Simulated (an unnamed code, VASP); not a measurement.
**One calculation of CuO, two programs**

```xyz
4
Lattice="2.8406 0.0000 0.0000 0.0385 2.8404 0.0000 0.0173 0.0170 5.1064" Properties=species:S:1:pos:R:3 pbc="T T T"
Cu    0.0193    1.4202    0.0000
Cu    1.4289    0.0085    2.5532
O     2.8491    0.0175    3.8292
O     0.0473    2.8399    1.2772
```

Alike in both runs: task single point; functional PBEsol; k mesh 9 × 9 × 5; occupations fermi-dirac, width 0.05 eV; no spin polarisation.

|  | VASP | unnamed code |
| --- | --- | --- |
| version | VASP 6.6.1 | unnamed code |
| potentials or method | VASP PAW PBE potentials, release 64 (Cu_sv_GW, O_h) | unnamed-code PAW |
| plane-wave cutoff (eV) | 1340 | 420 |
| valence electrons in the cell | 50 | 50 |

VASP gave:

```
gap on the k mesh at the Fermi level (eV)                     : none
pressure (GPa)                                                : 5.7
traceless stress, the component that is largest in VASP (GPa) : -0.63
rms of the force components (eV/Å)                            : 0.006
```

Problem. Which values does the unnamed code return?

Solution. gap on the k mesh at the Fermi level (eV): none; pressure (GPa): 5.4; traceless stress, the component that is largest in VASP (GPa): -0.69; rms of the force components (eV/Å): 0.005.

VASP's potentials were made for PBE, not for PBEsol. Atom by atom the forces differ by 0.001 eV/Å (rms over components). A gap of «none» marks a metal or a gap that the smearing closes. The functional is the same, so the differences come from potentials, cutoffs and numerics.

Time and hardware:

|  | VASP | unnamed code |
| --- | --- | --- |
| wall time | not given | 11 s |
| run on | 1 core | 1 thread |
| processor | Intel Xeon Platinum 8375C (Ice Lake) | Intel Xeon at 2.3 GHz |
| launch command | `mpirun -np 1 vasp_std > vasp.out` | `dft run input.yaml --threads 1 --pin off --max-ram 3584MiB --backend cpu --events-out ev --progress --plain --runs-dir out` |

Each time is that of a single run on a shared host, so it is rough. A run may also have computed things that aren't shown. The unnamed code was a development build. These times show the scale of the cost.
